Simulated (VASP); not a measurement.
Here is a VASP 6.6.1 calculation.

INCAR

```
PREC = Accurate ; ENCUT = 520
EDIFF = 1E-6 ; ISMEAR = 0
SIGMA = 0.02 ; LREAL = False
LASPH = True ; NELM = 150
ALGO = Normal ; ISIF = 2
LWAVE = False ; LCHARG = False
LMAXMIX = 4 ; LDAU = True
LDAUTYPE = 2 ; LDAUL = 2 -1
LDAUU = 3.32 0 ; LDAUJ = 0 0
LDAUPRINT = 1 ; GGA = PE
NBANDS = 14
```

File KPOINTS:

```
Automatic mesh
0
Gamma
  12 12 12
```

File POSCAR:

```
CoO
1.0
    1.4851228673      0.8574360872      2.4069508786
   -1.4851228673      0.8574360872      2.4069508786
    0.0000000000     -1.7148721744      2.4069508786
Co O
1 1
Direct
    0.0000000000      0.0000000000      0.0000000000
    0.5000000000      0.5000000000      0.5000000000
```

Potentials or basis: VASP PAW PBE potentials, release 64 (Co, O).

Launch:

```bash
$ cat potpaw_PBE.64/Co/POTCAR potpaw_PBE.64/O/POTCAR > POTCAR
$ mpirun -np 1 vasp_std > vasp.out
```

(1) What does it give for the band gap on the k mesh?

(2) Estimate the pressure.

## Answers

(1) zero (an odd number of electrons rules out a gap without spin polarisation).

(2) -13.0 GPa.

Caveat: the cell stands under tension; an odd number of electrons without spin polarisation forces a metal; a magnetic or distorted state may lie lower; the run has no spin polarisation; U without spin polarisation on a metal has little footing.

The PBE+U single point behind this (2 atoms in its input) took 95 s (wall time) on one MPI rank of Intel Xeon 8259CL. The host was shared, so the time is rough.
